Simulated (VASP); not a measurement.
# Zr2S (Pn-3m) in VASP: single point with PBE

Aim: the single point of Zr2S with PBE.

Program: VASP 6.6.1. These are calculated values, not measurements. Logs are shortened: lines on timing, memory, paths and dates and some standing lists are left out, and cuts for length are marked.

## Step 1: The cell of the first run

It takes space group Pn-3m (No. 224, cubic). Conventional cell: a = 5.090 Å, b = 5.090 Å, c = 5.090 Å, α = 90.00°, β = 90.00°, γ = 90.00°. Zr (site symmetry -3m) has 2 S at 2.20 Å within 2.9 Å. Within 2.9 Å of S (site symmetry -43m) lie 4 Zr at 2.20 Å.

The cell was built from a structure type or drawn by symmetry, and may not be a known phase.

## Step 2: Single point, PBE

The input, INCAR:

```
SYSTEM = Zr2S
ALGO = Normal
EDIFF = 1E-7
ENCUT = 520
GGA = PE
ISIF = 2
ISMEAR = 0
LASPH = .TRUE.
LCHARG = .FALSE.
LREAL = .FALSE.
LWAVE = .FALSE.
NBANDS = 39
NELM = 100
PREC = Accurate
SIGMA = 0.1
```

The input, KPOINTS:

```
k-points
0
G
  4 4 4
  0 0 0
```

The input, POSCAR:

```
Zr2S
1.0
    5.0902093000      0.0000000000      0.0000000000
    0.0000000000      5.0902093000      0.0000000000
    0.0000000000      0.0000000000      5.0902093000
Zr S
4 2
Direct
    0.2500000000      0.2500000000      0.7500000000
    0.7500000000      0.2500000000      0.2500000000
    0.2500000000      0.7500000000      0.2500000000
    0.7500000000      0.7500000000      0.7500000000
    0.0000000000      0.0000000000      0.0000000000
    0.5000000000      0.5000000000      0.5000000000
```

Potentials or basis: VASP PAW PBE potentials, release 64 (Zr_sv, S).

Command:

```
> cat potpaw_PBE.64/Zr_sv/POTCAR potpaw_PBE.64/S/POTCAR > POTCAR
> mpirun -np 1 vasp_std > vasp.out
```

OUTCAR:

```text
SYSTEM = Zr2S
   EDIFF = 1E-7
   ENCUT = 520
   GGA = PE
   ISIF = 2
   ISMEAR = 0
   LASPH = .TRUE.
   LREAL = .FALSE.
   NELM = 100
   PREC = Accurate

 ion  position               nearest neighbor table
   1  0.250  0.250  0.750-   5 2.20   6 2.20   4 3.60   2 3.60   3 3.60   2 3.60   3 3.60   3 3.60
                             4 3.60   3 3.60   2 3.60   4 3.60   2 3.60   4 3.60
   2  0.750  0.250  0.250-   5 2.20   6 2.20   4 3.60   1 3.60   3 3.60   1 3.60   4 3.60   3 3.60
                             4 3.60   4 3.60   1 3.60   3 3.60   1 3.60   3 3.60
   3  0.250  0.750  0.250-   5 2.20   6 2.20   4 3.60   1 3.60   2 3.60   1 3.60   4 3.60   1 3.60
                             2 3.60   1 3.60   2 3.60   4 3.60   4 3.60   2 3.60
   4  0.750  0.750  0.750-   5 2.20   6 2.20   3 3.60   1 3.60   2 3.60   2 3.60   3 3.60   1 3.60
                             2 3.60   2 3.60   1 3.60   3 3.60   3 3.60   1 3.60
   5  0.000  0.000  0.000-   1 2.20   2 2.20   3 2.20   4 2.20
   6  0.500  0.500  0.500-   1 2.20   2 2.20   3 2.20   4 2.20

  LATTYP: Found a simple cubic cell.
 ALAT       =     5.0902093000

  Lattice vectors:

 A1 = (   5.0902093000,   0.0000000000,   0.0000000000)
 A2 = (   0.0000000000,   5.0902093000,   0.0000000000)
 A3 = (   0.0000000000,   0.0000000000,   5.0902093000)

Analysis of symmetry for initial positions (statically):
=====================================================================
 Subroutine PRICEL returns:
 Original cell was already a primitive cell.

 Routine SETGRP: Setting up the symmetry group for a
 simple cubic supercell.

 Subroutine GETGRP returns: Found 48 space group operations
 (whereof 24 operations were pure point group operations)
 out of a pool of 48 trial point group operations.

The static configuration has the point symmetry T_d .
 The point group associated with its full space group is O_h .

Analysis of symmetry for dynamics (positions and initial velocities):
=====================================================================
 Subroutine PRICEL returns:
 Original cell was already a primitive cell.

 Routine SETGRP: Setting up the symmetry group for a
 simple cubic supercell.

 Subroutine GETGRP returns: Found 48 space group operations
 (whereof 24 operations were pure point group operations)
 out of a pool of 48 trial point group operations.

The dynamic configuration has the point symmetry T_d .
 The point group associated with its full space group is O_h .

 Subroutine INISYM returns: Found 48 space group operations
 (whereof 24 operations are pure point group operations),
 and found     1 'primitive' translations

----------------------------------------------------------------------------------------

                                     Primitive cell

  volume of cell :     131.8885

  direct lattice vectors                    reciprocal lattice vectors
     5.090209300  0.000000000  0.000000000     0.196455576  0.000000000  0.000000000
     0.000000000  5.090209300  0.000000000     0.000000000  0.196455576  0.000000000
     0.000000000  0.000000000  5.090209300     0.000000000  0.000000000  0.196455576

  length of vectors
     5.090209300  5.090209300  5.090209300     0.196455576  0.196455576  0.196455576

  position of ions in fractional coordinates (direct lattice)
     0.250000000  0.250000000  0.750000000
     0.750000000  0.250000000  0.250000000
     0.250000000  0.750000000  0.250000000
     0.750000000  0.750000000  0.750000000
     0.000000000  0.000000000  0.000000000
     0.500000000  0.500000000  0.500000000

  ion indices of the primitive-cell ions
   primitive index   ion index
                 1           1
                 2           2
                 3           3
                 4           4
                 5           5
                 6           6

----------------------------------------------------------------------------------------

 KPOINTS: k-points

Automatic generation of k-mesh.
 Grid dimensions read from file:
 generate k-points for:    4    4    4

 Generating k-lattice:

  Cartesian coordinates                     Fractional coordinates (reciprocal lattice)
     0.049113894  0.000000000  0.000000000     0.250000000  0.000000000  0.000000000
     0.000000000  0.049113894  0.000000000     0.000000000  0.250000000  0.000000000
     0.000000000  0.000000000  0.049113894     0.000000000  0.000000000  0.250000000

  Length of vectors
     0.049113894  0.049113894  0.049113894

  Shift w.r.t. Gamma in fractional coordinates (k-lattice)
     0.000000000  0.000000000  0.000000000

 Subroutine IBZKPT returns following result:
 ===========================================

 Found     10 irreducible k-points:

 Following reciprocal coordinates:
            Coordinates               Weight
  0.000000  0.000000  0.000000      1.000000
  0.250000  0.000000  0.000000      6.000000
  0.500000  0.000000  0.000000      3.000000
  0.250000  0.250000  0.000000     12.000000
  0.500000  0.250000  0.000000     12.000000
  0.500000  0.500000  0.000000      3.000000
  0.250000  0.250000  0.250000      8.000000
  0.500000  0.250000  0.250000     12.000000
  0.500000  0.500000  0.250000      6.000000
  0.500000  0.500000  0.500000      1.000000
   k-points           NKPTS =     10   k-points in BZ     NKDIM =     10   number of bands    NBANDS=     39
   number of dos      NEDOS =    301   number of ions     NIONS =      6
   total plane-waves  NPLWV =  64000
   dimension x,y,z NGX =    40 NGY =   40 NGZ =   40
   dimension x,y,z NGXF=    80 NGYF=   80 NGZF=   80
   ions per type =               4   2
   NGX,Y,Z   is equivalent  to a cutoff of  13.06, 13.06, 13.06 a.u.
   NGXF,Y,Z  is equivalent  to a cutoff of  26.13, 26.13, 26.13 a.u.
 SYSTEM =  Zr2S
   PREC   = accura    normal or accurate (medium, high low for compatibility)
   ISTART =      0    job   : 0-new  1-cont  2-samecut
   ICHARG =      2    charge: 1-file 2-atom 10-const
   ISPIN  =      1    spin polarized calculation?
   LNONCOLLINEAR =      F non collinear calculations
   LSORBIT =      F    spin-orbit coupling
   LASPH  =      T    aspherical Exc in radial PAW
   ENCUT  =  520.0 eV  38.22 Ry    6.18 a.u.   9.46  9.46  9.46*2*pi/ulx,y,z
   NELM   =    100;   NELMIN=  2; NELMDL= -5     # of ELM steps
   EDIFF  = 0.1E-06   stopping-criterion for ELM
   LREAL  =      F    real-space projection
   EDIFFG = 0.1E-05   stopping-criterion for IOM
   NSW    =      0    number of steps for IOM
   IBRION =     -1    ionic relax: 0-MD 1-quasi-New 2-CG
   NFREE  =      0    steps in history (QN), initial steepest desc. (CG)
   ISIF   =      2    stress and relaxation
   ISYM   =      2    0-nonsym 1-usesym 2-fastsym
   POTIM  = 0.5000    time-step for ionic-motion
   TEBEG  =    0.0;   TEEND  =   0.0 temperature during run
   PSTRESS=    0.0 pullay stress
   NELECT =      60.0000    total number of electrons
   NUPDOWN=      -1.0000    fix difference up-down
   EMIN   =  10.00;   EMAX   =-10.00  energy-range for DOS
   EFERMI =   0.00;   METHOD = LEGACY
   ISMEAR =     0;   SIGMA  =   0.10  broadening in eV -4-tet -1-fermi 0-gaus
   EFERMI_NEDOS =   21; number of points for ismear=-14 and -15
   IALGO  =     38    algorithm
   IMIX   =      4    mixing-type and parameters
     AMIX     =   0.40;   BMIX     =  1.00
     AMIX_MAG =   1.60;   BMIX_MAG =  1.00
  volume/ion in A,a.u.               =      21.98       148.34
  Fermi-wavevector in a.u.,A,eV,Ry     =   1.259089  2.379332 21.569370  1.585304
  Thomas-Fermi vector in A             =   2.392666
   LORBIT       =      0    0 simple, 1 ext, 2 COOP (PROOUT), +10 PAW based schemes
   GGA     = PE    functional components
   LHFCALC =     F    Hartree Fock is set to
   AEXX    =    0.0000 exact exchange contribution
   IVDW    =     0    specifies the selected vdW correction
   LEPSILON=     F    determine dielectric tensor
   LRPA    =     F    only Hartree local field effects (RPA)
 non-spin polarized calculation
 Gauss-broadening in eV      SIGMA  =   0.10
  energy-cutoff  :      520.00
  volume of cell :      131.89
 maximum number of plane-waves:      3575
 NGX is ok and might be reduce to    40
   NGX = 19   NGY = 19   NGZ = 19

 number of electron      59.9999995 magnetization

 Free energy of the ion-electron system (eV)
  ---------------------------------------------------
  ext. energy  EPLUGINS =         0.00000000
  ---------------------------------------------------
  free energy    TOTEN  =       -40.26372818 eV

  energy without entropy =      -40.20119553  energy(sigma->0) =      -40.23246186

 E-fermi :   8.2106     XC(G=0): -10.5421

 val. band max:        8.1459970747   @ k =   0.5000   0.2500   0.2500
 cond. band min:       8.2375530354   @ k =   0.5000   0.2500   0.2500
 fundamental gap:      0.0915559607
 Fermi energy:         8.2106133026

 k-point     1 :       0.0000    0.0000    0.0000
  band No.  band energies     occupation
      1     -40.8057      2.00000
      2     -40.7506      2.00000
      3     -40.7506      2.00000
      4     -40.7506      2.00000
      5     -19.8603      2.00000
      6     -19.2416      2.00000
[... 31 lines left out ...]
     38      11.2745      0.00000
     39      11.2745      0.00000

 k-point     2 :       0.2500    0.0000    0.0000
  band No.  band energies     occupation
      1     -40.7976      2.00000
      2     -40.7587      2.00000
      3     -40.7506      2.00000
      4     -40.7506      2.00000
      5     -19.7752      2.00000
      6     -19.3372      2.00000
[... 31 lines left out ...]
     38      11.0811      0.00000
     39      11.1108      0.00000

 k-point     3 :       0.5000    0.0000    0.0000
  band No.  band energies     occupation
      1     -40.7782      2.00000
      2     -40.7782      2.00000
      3     -40.7505      2.00000
      4     -40.7505      2.00000
      5     -19.5617      2.00000
      6     -19.5617      2.00000
[... 244 lines left out ...]
 k-point     9 :       0.5000    0.5000    0.2500
  band No.  band energies     occupation
      1     -40.7723      2.00000
      2     -40.7629      2.00000
      3     -40.7609      2.00000
      4     -40.7609      2.00000
      5     -19.7919      2.00000
      6     -19.3518      2.00000
[... 31 lines left out ...]
     38      11.1803      0.00000
     39      11.1804      0.00000

 k-point    10 :       0.5000    0.5000    0.5000
  band No.  band energies     occupation
      1     -40.7742      2.00000
      2     -40.7609      2.00000
      3     -40.7609      2.00000
      4     -40.7609      2.00000
      5     -19.8812      2.00000
      6     -19.2693      2.00000
[... 31 lines left out ...]
     38      10.6609      0.00000
     39      11.3069      0.00000

------------------------ aborting loop because EDIFF is reached ----------------------------------------

  FORCE on cell =-STRESS in cart. coord.  units (eV):
  Direction    XX          YY          ZZ          XY          YZ          ZX
  --------------------------------------------------------------------------------------
  -------------------------------------------------------------------------------------
  Total       21.1964820     21.1964820     21.1964820     -0.0000000      0.0000000     -0.0000000
  in kB      257.4941989    257.4941989    257.4941989     -0.0000000      0.0000000     -0.0000000
  external PRESSURE =     257.4941989 kB  Pullay stress =       0.0000000 kB

 VOLUME and BASIS-vectors are now :
 -----------------------------------------------------------------------------
  energy-cutoff  :      520.00
  volume of cell :      131.89
      direct lattice vectors                 reciprocal lattice vectors
     5.090209300  0.000000000  0.000000000     0.196455576  0.000000000  0.000000000
     0.000000000  5.090209300  0.000000000     0.000000000  0.196455576  0.000000000
     0.000000000  0.000000000  5.090209300     0.000000000  0.000000000  0.196455576

 POSITION                                       TOTAL-FORCE (eV/Angst)
 -----------------------------------------------------------------------------------
      1.27255      1.27255      3.81766         0.000000     -0.000000      0.000000
      3.81766      1.27255      1.27255         0.000000      0.000000     -0.000000
      1.27255      3.81766      1.27255        -0.000000     -0.000000     -0.000000
      3.81766      3.81766      3.81766        -0.000000      0.000000      0.000000
      0.00000      0.00000      0.00000         0.000000     -0.000000      0.000000
      2.54510      2.54510      2.54510         0.000000     -0.000000      0.000000
 -----------------------------------------------------------------------------------
    total drift:                                0.000000      0.000000      0.000000

  FREE ENERGIE OF THE ION-ELECTRON SYSTEM (eV)
  ---------------------------------------------------
  free  energy   TOTEN  =       -40.2637281837 eV

  energy  without entropy=      -40.2011955325  energy(sigma->0) =      -40.23246186
```

It took 90 s on 1 thread of Intel Xeon 8259CL, shared host; peak memory 0.25 GiB.

Results:

```
Free energy            : -40.2637 eV
Pressure               : 25.7 GPa
Band gap on the k mesh : zero (bands 30 and 31 overlap by 0.74 eV)
```

Caveat: the cell stands under pressure.
